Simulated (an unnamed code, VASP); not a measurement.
# Tl: VASP beside the unnamed code

Contents of INCAR:

```
SYSTEM = Tl
  PREC = Accurate
  ENCUT = 520
  EDIFF = 1E-6
  ISMEAR = -1
  SIGMA = 0.1
  LREAL = .False.
  LASPH = .True.
  NELM = 60
  ALGO = Normal
  ISIF = 2
  LWAVE = .False.
  LCHARG = .False.
  NBANDS = 34
```

Contents of KPOINTS:

```
regular mesh
0
Gamma
  12 12 4
  0 0 0
```

The input POSCAR:

```
Tl
1.0
    3.4660885724      0.0000000000      0.0000000000
   -1.7330442862      3.0017207555      0.0000000000
    0.0000000000      0.0000000000     11.2625731981
Tl
4
Direct
    1.0000000000      1.0000000000      0.0000000000
    1.0000000000      1.0000000000      0.5000000000
    0.3333333333      0.6666666667      0.2500000000
    0.6666666667      0.3333333333      0.7500000000
```

Input for the unnamed code:

```yaml
crystal:
  lattice:
    - [3.4660885724, 0.0, 0.0]
    - [-1.7330442862, 3.0017207555, 0.0]
    - [0.0, 0.0, 11.2625731981]
  atoms:
    - { symbol: Tl, position: [1.0, 1.0, 0.0] }
    - { symbol: Tl, position: [1.0, 1.0, 0.5] }
    - { symbol: Tl, position: [0.3333333333, 0.6666666667, 0.25] }
    - { symbol: Tl, position: [0.6666666667, 0.3333333333, 0.75] }
hamiltonian:
  xc: lda
  pseudopotentials:
    kind: paw
    paw:
      Tl: "pseudopotentials/Tl.paw"
basis:
  ecutwfc: 420
  fft_grid_basis: typed
kpoints:
  mp_grid: { grid: [12, 12, 4], shift: [0, 0, 0] }
magnetization:
  spin_polarized: false
scf:
  occupations: { method: fermi_dirac, width: 0.1 }
  lower_state_search: "off"
output:
  stress: true
  write_density: true
  write_potential: true
  elf: true
  volumetric_format: npy
```

Alike in both runs: task single point; functional LDA; k mesh 12 × 12 × 4; occupations fermi-dirac, width 0.1 eV; no spin polarisation.

|  | VASP | unnamed code |
| --- | --- | --- |
| version | VASP 6.6.1 | unnamed code |
| potentials or method | VASP PAW LDA potentials, release 64 (Tl_d) | plane waves (420 eV) with PAW, scalar-relativistic |
| plane-wave cutoff (eV) | 520 | 420 |
| valence electrons in the cell | 52 | 52 |

The unnamed code gave:

- pressure (GPa): -2.7

Estimate VASP's values.

pressure (GPa): -2.6.

The unnamed code warns that its potentials were made for another functional, while VASP's fit it. LDA's correlation is that of Perdew and Zunger in VASP and of Perdew and Wang (1992) in the unnamed code.

Spin-orbit coupling is off throughout.
